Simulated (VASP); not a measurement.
GaSi3, 8 atoms in the cell. Symmetry: Pm-3n, No. 223, cubic system. The conventional cell has a = 4.904 Å, b = 4.904 Å, c = 4.904 Å, α = 90.00°, β = 90.00°, γ = 90.00°. Within 3.6 Å of Ga (site symmetry m-3) lie 12 Si at 2.74 Å. Si (site symmetry -4m2) has 10 Si at 2.45 to 3.00 Å and 4 Ga at 2.74 Å within 3.2 Å. 

| Item | Value |
| --- | --- |
| Program | VASP 6.6.1 |
| Task | single point |
| Functional | PBEsol |
| Potentials or basis | VASP PAW PBE potentials, release 64 (Ga_d, Si) |
| Cutoff | 400 eV |
| k mesh | 7 × 7 × 7 |
| Occupations | fermi-dirac, width 0.1 eV |
| Spin | no spin polarisation |
| Dipole correction | no |
| k mesh for the DOS | 11 × 11 × 11 |
| Occupations for the DOS | tetrahedron |
| Further INCAR settings | ALGO = Normal; EDIFF = 1e-06; NBANDS = 35 |

Potentials or basis: VASP PAW PBE potentials, release 64 (Ga_d, Si).

The run is started by

```sh
$ cat potpaw_PBE.64/Ga_d/POTCAR potpaw_PBE.64/Si/POTCAR > POTCAR
$ cp INCAR.step1 INCAR
$ cp KPOINTS.step1 KPOINTS
$ mpirun -np 1 vasp_std > vasp.out
$ cp INCAR.step2 INCAR
$ cp KPOINTS.step2 KPOINTS
$ mpirun -np 1 vasp_std > vasp.out
```

Hardware: 1 thread of Intel Xeon 8481C, on a shared host.

Question: How long does it take, and how much memory?

Answer: It took 2.6 min on 1 thread of Intel Xeon 8481C (shared host), peak memory 0.25 GiB. Counts: k points 56.
